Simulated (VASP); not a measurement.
The system is PbS.

```xyz
2
Lattice="0.0000 2.9600 2.9600 2.9600 0.0000 2.9600 2.9600 2.9600 0.0000" Properties=species:S:1:pos:R:3 pbc="T T T"
Pb    0.0000    0.0000    0.0000
S     2.9600    2.9600    2.9600
```

- Program: VASP 6.6.1
- Task: relaxation of cell and atoms
- Functional: LDA
- Potentials or basis: VASP PAW LDA potentials, release 64 (Pb_d, S)
- Cutoff: 500 eV
- k mesh: 10 × 10 × 10
- Occupations: gaussian, width 0.01 eV
- Spin: no spin polarisation

At the start: pressure -2.2 GPa; volume 25.93 Å³/atom.

**Question.** Where does the relaxation end?

**Answer.** Over 17 steps the energy falls by 6.6 meV/atom and the volume is 25.00 Å³/atom (-3.6 %); space group Fm-3m (No. 225, to 0.1 Å) before and after.

Step by step:
| step | energy change (eV) | largest force (eV/Å) | pressure (GPa) | volume (Å³) |
| --- | --- | --- | --- | --- |
| 1 | 0.0000 | 0.0000 | -2.22 | 51.87 |
| 2 | -0.0109 | 0.0000 | 0.96 | 49.22 |
| 3 | -0.0133 | 0.0000 | 0.02 | 49.99 |
| 4 | -0.0133 | 0.0000 | -0.03 | 50.03 |
| 5 | -0.0133 | 0.0000 | -0.03 | 50.02 |
| 6 | -0.0133 | 0.0000 | -0.03 | 50.02 |
| 7 | -0.0133 | 0.0000 | -0.03 | 50.02 |
| 8 | -0.0133 | 0.0000 | -0.03 | 50.02 |
| 9 | -0.0133 | 0.0000 | -0.03 | 50.02 |
| 10 | -0.0133 | 0.0000 | -0.03 | 50.02 |
| 11 | -0.0133 | 0.0000 | -0.03 | 50.02 |
| 12 | -0.0133 | 0.0000 | -0.03 | 50.02 |
| 13 | -0.0133 | 0.0000 | -0.03 | 50.02 |
| 14 | -0.0133 | 0.0000 | -0.03 | 50.02 |
| 15 | -0.0133 | 0.0000 | -0.02 | 50.02 |
| 16 | -0.0133 | 0.0000 | -0.02 | 50.01 |
| 17 | -0.0133 | 0.0000 | -0.01 | 50.01 |

Final structure:
```
Pb S
1.0
     0.00000    2.92412    2.92412
     2.92412    0.00000    2.92412
     2.92412    2.92412    0.00000
Pb S
1 1
Direct
  0.00000 0.00000 0.00000
  0.50000 0.50000 0.50000
```

Run time: the LDA cell relaxation behind this (2 atoms in its input) took 2.2 min on one MPI rank of Intel Xeon (Emerald Rapids). Launch command: `mpirun -np 1 vasp_std > vasp.out`. The host was shared with other jobs, which can slow a run.
